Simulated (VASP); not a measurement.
A run of VASP 6.6.1:

File INCAR:

```
SYSTEM = Yb
PREC = Accurate
ENCUT = 520
EDIFF = 1E-8
ISMEAR = -1
SIGMA = 0.05
LREAL = .False.
LASPH = .True.
NELM = 60
ALGO = Normal
ISIF = 2
LWAVE = .False.
LCHARG = .False.
GGA = PE
LEFG = .True.
NBANDS = 18
```

Contents of KPOINTS:

```
regular mesh
0
Gamma
  10 10 10
  0 0 0
```

POSCAR

```
Yb
1.0
    3.4539966166      0.0000000000      0.0000000000
    0.0000000000      3.4539966166      0.0000000000
    0.0000000000      0.0000000000      3.4539966166
Yb
1
Direct
    0.0000000000      0.0000000000      0.0000000000
```

Potentials or basis: VASP PAW PBE potentials, release 64 (Yb).

The run is started by

```bash
$ cat potpaw_PBE.64/Yb/POTCAR > POTCAR
$ mpirun -np 1 vasp_std > vasp.out
```

Hardware: 1 thread of Intel Xeon 8259CL, with other jobs on the host.

How long does it take, and how much memory?

It took 5.5 min on 1 thread of Intel Xeon 8259CL, with other jobs on the host, peak memory 0.2 GiB. Counts: scf iterations 30, k points 56.
